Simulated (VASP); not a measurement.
# MgSe (pbe) (F-43m) in VASP: single point with PBE

Aim: the single point of MgSe (pbe) with PBE.

Everything below comes from runs of VASP 6.6.1. Logs are shortened: lines on timing, memory, paths and dates and some standing lists are left out, and cuts for length are marked.

## (1) The cell of the first run

Symmetry: F-43m, No. 216, cubic system. The conventional cell has a = 5.995 Å, b = 5.995 Å, c = 5.995 Å, α = 90.00°, β = 90.00°, γ = 90.00°. Mg (site symmetry -43m) has 4 Se at 2.60 Å within 3.4 Å. Within 3.4 Å of Se (site symmetry -43m) lie 4 Mg at 2.60 Å.

## (2) Single point, PBE

Contents of INCAR:

```
ALGO = Normal ; EDIFF = 1E-6
ENCUT = 600 ; GGA = PE
GGA_COMPAT = F ; ISIF = 2
ISMEAR = 0 ; LASPH = T
LCHARG = F ; LREAL = F
LWAVE = F ; NBANDS = 11
NELM = 120 ; PREC = Accurate
SIGMA = 0.02
```

Contents of KPOINTS:

```
k-points
0
Gamma
  8 8 8
```

Contents of POSCAR:

```
MgSe
1.0
    0.0000000000      2.9973283143      2.9973283143
    2.9973283143      0.0000000000      2.9973283143
    2.9973283143      2.9973283143      0.0000000000
Mg Se
1 1
Direct
    0.0000000000      0.0000000000      0.0000000000
    0.2500000000      0.2500000000      0.2500000000
```

Potentials or basis: VASP PAW PBE potentials, release 64 (Mg, Se).

Command:

```bash
cat potpaw_PBE.64/Mg/POTCAR potpaw_PBE.64/Se/POTCAR > POTCAR
mpirun -np 1 vasp_std > vasp.out
```

OUTCAR:

```text
EDIFF = 1E-6
   ENCUT = 600
   GGA = PE
   ISIF = 2
   ISMEAR = 0
   LASPH = T
   LREAL = F
   NELM = 120
   PREC = Accurate

 ion  position               nearest neighbor table
   1  0.000  0.000  0.000-   2 2.60   2 2.60   2 2.60   2 2.60
   2  0.250  0.250  0.250-   1 2.60   1 2.60   1 2.60   1 2.60

  LATTYP: Found a face centered cubic cell.
 ALAT       =     5.9946566286

  Lattice vectors:

 A1 = (   0.0000000000,   2.9973283143,   2.9973283143)
 A2 = (   2.9973283143,   0.0000000000,   2.9973283143)
 A3 = (   2.9973283143,   2.9973283143,   0.0000000000)

Analysis of symmetry for initial positions (statically):
=====================================================================
 Subroutine PRICEL returns:
 Original cell was already a primitive cell.

 Routine SETGRP: Setting up the symmetry group for a
 face centered cubic supercell.

 Subroutine GETGRP returns: Found 24 space group operations
 (whereof 24 operations were pure point group operations)
 out of a pool of 48 trial point group operations.

The static configuration has the point symmetry T_d .

Analysis of symmetry for dynamics (positions and initial velocities):
=====================================================================
 Subroutine PRICEL returns:
 Original cell was already a primitive cell.

 Routine SETGRP: Setting up the symmetry group for a
 face centered cubic supercell.

 Subroutine GETGRP returns: Found 24 space group operations
 (whereof 24 operations were pure point group operations)
 out of a pool of 48 trial point group operations.

The dynamic configuration has the point symmetry T_d .

 Subroutine INISYM returns: Found 24 space group operations
 (whereof 24 operations are pure point group operations),
 and found     1 'primitive' translations

----------------------------------------------------------------------------------------

                                     Primitive cell

  volume of cell :      53.8559

  direct lattice vectors                    reciprocal lattice vectors
     0.000000000  2.997328314  2.997328314    -0.166815226  0.166815226  0.166815226
     2.997328314  0.000000000  2.997328314     0.166815226 -0.166815226  0.166815226
     2.997328314  2.997328314  0.000000000     0.166815226  0.166815226 -0.166815226

  length of vectors
     4.238862353  4.238862353  4.238862353     0.288932447  0.288932447  0.288932447

  position of ions in fractional coordinates (direct lattice)
     0.000000000  0.000000000  0.000000000
     0.250000000  0.250000000  0.250000000

  ion indices of the primitive-cell ions
   primitive index   ion index
                 1           1
                 2           2

----------------------------------------------------------------------------------------

 KPOINTS: k-points

Automatic generation of k-mesh.
 Grid dimensions read from file:
 generate k-points for:    8    8    8

 Generating k-lattice:

  Cartesian coordinates                     Fractional coordinates (reciprocal lattice)
    -0.020851903  0.020851903  0.020851903     0.125000000  0.000000000  0.000000000
     0.020851903 -0.020851903  0.020851903     0.000000000  0.125000000  0.000000000
     0.020851903  0.020851903 -0.020851903     0.000000000  0.000000000  0.125000000

  Length of vectors
     0.036116556  0.036116556  0.036116556

  Shift w.r.t. Gamma in fractional coordinates (k-lattice)
     0.000000000  0.000000000  0.000000000

 Subroutine IBZKPT returns following result:
 ===========================================

 Found     29 irreducible k-points:

 Following reciprocal coordinates:
            Coordinates               Weight
  0.000000  0.000000  0.000000      1.000000
  0.125000  0.000000  0.000000      8.000000
  0.250000  0.000000  0.000000      8.000000
  0.375000  0.000000  0.000000      8.000000
  0.500000  0.000000  0.000000      4.000000
  0.125000  0.125000  0.000000      6.000000
[... 16 lines left out ...]
  0.500000  0.250000  0.125000     48.000000
 -0.375000  0.250000  0.125000     24.000000
 [... further k-points ...]
   k-points           NKPTS =     29   k-points in BZ     NKDIM =     29   number of bands    NBANDS=     11
   number of dos      NEDOS =    301   number of ions     NIONS =      2
   total plane-waves  NPLWV =  46656
   dimension x,y,z NGX =    36 NGY =   36 NGZ =   36
   dimension x,y,z NGXF=    72 NGYF=   72 NGZF=   72
   ions per type =               1   1
   NGX,Y,Z   is equivalent  to a cutoff of  14.12, 14.12, 14.12 a.u.
   NGXF,Y,Z  is equivalent  to a cutoff of  28.24, 28.24, 28.24 a.u.
 SYSTEM =  unknown system
   PREC   = accura    normal or accurate (medium, high low for compatibility)
   ISTART =      0    job   : 0-new  1-cont  2-samecut
   ICHARG =      2    charge: 1-file 2-atom 10-const
   ISPIN  =      1    spin polarized calculation?
   LNONCOLLINEAR =      F non collinear calculations
   LSORBIT =      F    spin-orbit coupling
   LASPH  =      T    aspherical Exc in radial PAW
   ENCUT  =  600.0 eV  44.10 Ry    6.64 a.u.   8.47  8.47  8.47*2*pi/ulx,y,z
   NELM   =    120;   NELMIN=  2; NELMDL= -5     # of ELM steps
   EDIFF  = 0.1E-05   stopping-criterion for ELM
   LREAL  =      F    real-space projection
   EDIFFG = 0.1E-04   stopping-criterion for IOM
   NSW    =      0    number of steps for IOM
   IBRION =     -1    ionic relax: 0-MD 1-quasi-New 2-CG
   NFREE  =      0    steps in history (QN), initial steepest desc. (CG)
   ISIF   =      2    stress and relaxation
   ISYM   =      2    0-nonsym 1-usesym 2-fastsym
   POTIM  = 0.5000    time-step for ionic-motion
   TEBEG  =    0.0;   TEEND  =   0.0 temperature during run
   PSTRESS=    0.0 pullay stress
   NELECT =       8.0000    total number of electrons
   NUPDOWN=      -1.0000    fix difference up-down
   EMIN   =  10.00;   EMAX   =-10.00  energy-range for DOS
   EFERMI =   0.00;   METHOD = LEGACY
   ISMEAR =     0;   SIGMA  =   0.02  broadening in eV -4-tet -1-fermi 0-gaus
   EFERMI_NEDOS =   21; number of points for ismear=-14 and -15
   IALGO  =     38    algorithm
   IMIX   =      4    mixing-type and parameters
     AMIX     =   0.40;   BMIX     =  1.00
     AMIX_MAG =   1.60;   BMIX_MAG =  1.00
  volume/ion in A,a.u.               =      26.93       181.72
  Fermi-wavevector in a.u.,A,eV,Ry     =   0.867016  1.638423 10.227730  0.751717
  Thomas-Fermi vector in A             =   1.985489
   LORBIT       =      0    0 simple, 1 ext, 2 COOP (PROOUT), +10 PAW based schemes
   GGA     = PE    functional components
   LHFCALC =     F    Hartree Fock is set to
   AEXX    =    0.0000 exact exchange contribution
   IVDW    =     0    specifies the selected vdW correction
   LEPSILON=     F    determine dielectric tensor
   LRPA    =     F    only Hartree local field effects (RPA)
 non-spin polarized calculation
 Gauss-broadening in eV      SIGMA  =   0.02
  energy-cutoff  :      600.00
  volume of cell :       53.86
 maximum number of plane-waves:      1817
 NGX is ok and might be reduce to    36
   NGX = 17   NGY = 17   NGZ = 17

 number of electron       8.0000000 magnetization

 Free energy of the ion-electron system (eV)
  ---------------------------------------------------
  ext. energy  EPLUGINS =         0.00000000
  ---------------------------------------------------
  free energy    TOTEN  =        -7.52000522 eV

  energy without entropy =       -7.52000522  energy(sigma->0) =       -7.52000522

 E-fermi :   0.6194     XC(G=0):  -8.0922

 val. band max:        0.5304677078   @ k =   0.0000   0.0000   0.0000
 cond. band min:       3.0672169125   @ k =   0.0000   0.0000   0.0000
 fundamental gap:      2.5367492046
 Fermi energy:         0.6194230647

 k-point     1 :       0.0000    0.0000    0.0000
  band No.  band energies     occupation
      1     -10.9965      2.00000
      2       0.5305      2.00000
      3       0.5305      2.00000
      4       0.5305      2.00000
      5       3.0672      0.00000
      6       7.5832      0.00000
      7       7.5832      0.00000
      8       7.5832      0.00000
      9      10.7577      0.00000
     10      10.7577      0.00000
     11      12.0330      0.00000

 k-point     2 :       0.1250    0.0000    0.0000
  band No.  band energies     occupation
      1     -10.9275      2.00000
      2      -0.2264      2.00000
      3       0.4718      2.00000
      4       0.4718      2.00000
      5       3.7982      0.00000
      6       7.4102      0.00000
      7       7.7535      0.00000
      8       7.7535      0.00000
      9      10.2308      0.00000
     10      10.2308      0.00000
     11      12.1136      0.00000

 k-point     3 :       0.2500    0.0000    0.0000
  band No.  band energies     occupation
      1     -10.7508      2.00000
      2      -1.3943      2.00000
      3       0.3402      2.00000
      4       0.3402      2.00000
      5       4.6035      0.00000
      6       7.5953      0.00000
      7       7.8457      0.00000
      8       7.8457      0.00000
      9      10.2020      0.00000
     10      10.2020      0.00000
     11      11.3201      0.00000

 k-point     4 :       0.3750    0.0000    0.0000
  band No.  band energies     occupation
      1     -10.5573      2.00000
      2      -2.2666      2.00000
      3       0.2205      2.00000
      4       0.2205      2.00000
      5       4.7166      0.00000
      6       7.5728      0.00000
      7       7.5728      0.00000
      8       8.3429      0.00000
      9      11.2878      0.00000
     10      11.4089      0.00000
     11      11.4089      0.00000

 k-point     5 :       0.5000    0.0000    0.0000
  band No.  band energies     occupation
      1     -10.4712      2.00000
      2      -2.5887      2.00000
      3       0.1739      2.00000
      4       0.1739      2.00000
      5       4.6750      0.00000
      6       7.4280      0.00000
      7       7.4280      0.00000
      8       8.6165      0.00000
      9      11.9367      0.00000
     10      13.2071      0.00000
     11      13.2071      0.00000
[... 211 lines left out ...]
 k-point    21 :       0.5000    0.5000    0.0000
  band No.  band energies     occupation
      1     -10.2998      2.00000
      2      -2.3337      2.00000
      3      -0.5438      2.00000
      4      -0.5438      2.00000
      5       3.9906      0.00000
      6       5.3875      0.00000
      7      11.0236      0.00000
      8      11.6257      0.00000
      9      11.6257      0.00000
     10      13.9586      0.00000
     11      13.9587      0.00000

 k-point    22 :       0.3750    0.2500    0.1250
  band No.  band energies     occupation
      1     -10.6149      2.00000
      2      -1.6082      2.00000
      3      -0.3508      2.00000
      4       0.1237      2.00000
      5       5.5472      0.00000
      6       6.5130      0.00000
      7       7.4736      0.00000
      8       8.8486      0.00000
      9       9.5227      0.00000
     10      12.0287      0.00000
     11      13.6642      0.00000

 k-point    23 :       0.5000    0.2500    0.1250
  band No.  band energies     occupation
      1     -10.4551      2.00000
      2      -2.0764      2.00000
      3      -0.7078      2.00000
      4      -0.0577      2.00000
      5       5.8427      0.00000
      6       6.5141      0.00000
      7       7.6976      0.00000
      8       8.8265      0.00000
      9      10.5364      0.00000
     10      12.5863      0.00000
     11      13.5732      0.00000

 k-point    24 :      -0.3750    0.2500    0.1250
  band No.  band energies     occupation
      1     -10.3852      2.00000
      2      -2.2726      2.00000
      3      -0.8167      2.00000
      4      -0.1530      2.00000
      5       5.8884      0.00000
      6       6.3181      0.00000
      7       8.5032      0.00000
      8       8.7981      0.00000
      9      10.6626      0.00000
     10      12.3152      0.00000
     11      13.8270      0.00000

 [... further k-points ...]
[... 5 lines left out ...]
  --------------------------------------------------------------------------------------
  -------------------------------------------------------------------------------------
  Total       -0.0123118     -0.0123118     -0.0123118      0.0000000      0.0000000      0.0000000
  in kB       -0.3662683     -0.3662683     -0.3662683      0.0000000      0.0000000      0.0000000
  external PRESSURE =      -0.3662683 kB  Pullay stress =       0.0000000 kB

 VOLUME and BASIS-vectors are now :
 -----------------------------------------------------------------------------
  energy-cutoff  :      600.00
  volume of cell :       53.86
      direct lattice vectors                 reciprocal lattice vectors
     0.000000000  2.997328314  2.997328314    -0.166815226  0.166815226  0.166815226
     2.997328314  0.000000000  2.997328314     0.166815226 -0.166815226  0.166815226
     2.997328314  2.997328314  0.000000000     0.166815226  0.166815226 -0.166815226

 POSITION                                       TOTAL-FORCE (eV/Angst)
 -----------------------------------------------------------------------------------
      0.00000      0.00000      0.00000         0.000000      0.000000      0.000000
      1.49866      1.49866      1.49866        -0.000000     -0.000000     -0.000000
 -----------------------------------------------------------------------------------
    total drift:                                0.000000      0.000000      0.000000

  FREE ENERGIE OF THE ION-ELECTRON SYSTEM (eV)
  ---------------------------------------------------
  free  energy   TOTEN  =        -7.5200052209 eV

  energy  without entropy=       -7.5200052209  energy(sigma->0) =       -7.52000522
```

It took 11 s on 1 thread of Intel Xeon 6975P-C (Granite Rapids), shared host; peak memory 0.2 GiB.

Results:

* Free energy: -7.5200 eV
* Pressure: 0.0 GPa
* Band gap on the k mesh: 2.54 eV, direct

Levels at points of the mesh, in eV from the valence-band top:
| k point | band 1 | band 2 | band 3 | band 4 | band 5 | band 6 | band 7 | band 8 |
| --- | --- | --- | --- | --- | --- | --- | --- | --- |
| (0.00, 0.00, 0.00) | -11.53 | 0.00 | 0.00 | 0.00 | 2.54 | 7.05 | 7.05 | 7.05 |
| (0.50, 0.00, 0.00) | -11.00 | -3.12 | -0.36 | -0.36 | 4.14 | 6.90 | 6.90 | 8.09 |
| (0.50, 0.50, 0.00) | -10.83 | -2.86 | -1.07 | -1.07 | 3.46 | 4.86 | 10.49 | 11.10 |

Expect the measured gap to be larger: semilocal functionals such as PBE lack the derivative discontinuity.
